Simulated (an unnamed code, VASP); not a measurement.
# One calculation of InAs, two programs

The input POSCAR:

```
InAs
1.0
    0.0000000000      3.2251534804      2.7413804583
    3.2251534804      0.0000000000      2.7413804583
    3.2251534804      3.2251534804      0.0000000000
In As
1 1
Direct
    0.0000000000      0.0000000000      0.0000000000
    0.7500000000      0.7500000000      0.7500000000
```

The input INCAR.step1:

```
SYSTEM = InAs
PREC     = Accurate       ! precision mode
ENCUT    = 520            ! plane-wave cutoff, eV
ISMEAR   = 0              ! smearing method
SIGMA    = 0.03           ! smearing width, eV
LREAL    = .FALSE.        ! projectors in reciprocal space
LASPH    = .TRUE.         ! aspherical terms in the spheres
NELM     = 80             ! most SCF steps
NBANDS   = 16             ! bands
GGA      = PE             ! functional
ALGO     = Normal         ! electronic algorithm
EDIFF    = 1E-4           ! SCF threshold, eV
LWAVE    = .TRUE.         ! write WAVECAR
LCHARG   = .FALSE.        ! write CHGCAR
```

INCAR.step2

```
SYSTEM = InAs
PREC     = Accurate       ! precision mode
ENCUT    = 520            ! plane-wave cutoff, eV
EDIFF    = 1E-7           ! SCF threshold, eV
ISMEAR   = 0              ! smearing method
SIGMA    = 0.03           ! smearing width, eV
LREAL    = .FALSE.        ! projectors in reciprocal space
LASPH    = .TRUE.         ! aspherical terms in the spheres
NELM     = 80             ! most SCF steps
ALGO     = Normal         ! electronic algorithm
ISIF     = 2              ! what is computed and relaxed
LWAVE    = .FALSE.        ! write WAVECAR
LCHARG   = .FALSE.        ! write CHGCAR
METAGGA  = R2SCAN         ! meta-GGA
LMIXTAU  = .TRUE.       
NBANDS   = 16             ! bands
ISTART   = 1
```

The input KPOINTS:

```
regular mesh
0
G
  10 10 10
  0 0 0
```

Input for the unnamed code:

```yaml
crystal:
  lattice:
    - [0.0, 3.2251534804, 2.7413804583]
    - [3.2251534804, 0.0, 2.7413804583]
    - [3.2251534804, 3.2251534804, 0.0]
  atoms:
    - { symbol: In, position: [0.0, 0.0, 0.0] }
    - { symbol: As, position: [0.75, 0.75, 0.75] }
basis:
  ecutwfc: 500
kpoints:
  mp_grid: { grid: [10, 10, 10] }
hamiltonian:
  xc: r2scan
scf:
  occupations: { method: gaussian, width: 0.03 }
output:
  forces: true
  stress: true
  eigenvalues: true
```

Alike in both runs: task single point; functional r2SCAN; k mesh 10 × 10 × 10; occupations gaussian, width 0.03 eV; no spin polarisation.

```csv
,VASP,unnamed code
version,VASP 6.6.1,unnamed code
potentials or method,"VASP PAW PBE potentials, release 64 (In_d, As)","scalar-relativistic, plane waves, PAW"
plane-wave cutoff (eV),520,500
valence electrons in the cell,18,28
```

|  | VASP | unnamed code | unnamed code less VASP |
| --- | --- | --- | --- |
| gap on the k mesh at the Fermi level (eV) | 0.30 | 0.30 | -0.001 |
| least direct gap on the mesh (eV) | 0.43 | 0.43 | -0.003 |
| pressure (GPa) | -0.5 | -0.5 | 0.00 |
| traceless stress, the component that is largest in VASP (GPa) | 2.90 | 2.90 | -0.005 |

VASP's potentials were made for PBE, not for r2SCAN. With one functional, cell and mesh, what is left measures potentials, basis and numerics. VASP's potentials hold 18 valence electrons a cell and the unnamed code's 28, so a difference there can come from the potentials and not from the codes.

How long it took:

|  | unnamed code | VASP |
| --- | --- | --- |
| wall time | 40 s | not given |
| run on | 1 thread | 1 core |
| processor | Intel Xeon at 2.5 GHz (Skylake/Cascade Lake) | AMD EPYC 9R45 (Zen 5) |
| launch command | `dft run input.yaml --threads 1 --pin off --max-ram 2560MiB --backend cpu --events-out ev --progress --plain --runs-dir out` | `mpirun -np 1 vasp_std > vasp.out` |

Each run was timed once on a host shared with other jobs, which can slow it. A run may also have computed things that aren't shown. The unnamed code was a development build.
